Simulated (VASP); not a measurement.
Here is a VASP 6.6.1 calculation.

The input INCAR:

```
SYSTEM = Sn
PREC = Accurate
ENCUT = 600
EDIFF = 1E-6
ISMEAR = 0
SIGMA = 0.1
LREAL = .FALSE.
LASPH = .TRUE.
NELM = 60
ALGO = Fast
ISIF = 4
LWAVE = .FALSE.
LCHARG = .FALSE.
GGA = PS
IBRION = 2
NSW = 50
EDIFFG = -0.01
```

KPOINTS

```
Automatic mesh
0
G
  16 16 16
  0 0 0
```

File POSCAR:

```
Sn
1.0
   -1.7251478188      1.7251507718      2.0848972774
    1.7251478188     -1.7251507718      2.0848972774
    1.7251478188      1.7251507718     -2.0848972774
Sn
1
Direct
    0.0000000000      0.0000000000      0.0000000000
```

Potentials or basis: VASP PAW PBE potentials, release 64 (Sn_d).

Launch:

```bash
$ cat potpaw_PBE.64/Sn_d/POTCAR > POTCAR
$ mpirun -np 1 vasp_std > vasp.out
```

**Question.** Estimate the band gap on the k mesh.

**Answer.** Zero (bands 7 and 8 overlap by 10.90 eV).

Final structure:
```
CELL_PARAMETERS angstrom
-1.72873 1.72873 2.07627
1.72873 -1.72873 2.07627
1.72873 1.72873 -2.07627
ATOMIC_POSITIONS crystal
Sn 0.00000 0.00000 0.00000
```

Caveat: spin-orbit coupling is left out, which moves the levels of the heavy elements.

The PBEsol cell relaxation behind this needed 3.3 min (wall time) on one MPI rank of Intel Xeon Platinum 8259CL (Skylake/Cascade Lake). The host was shared with other jobs, which can slow a run.
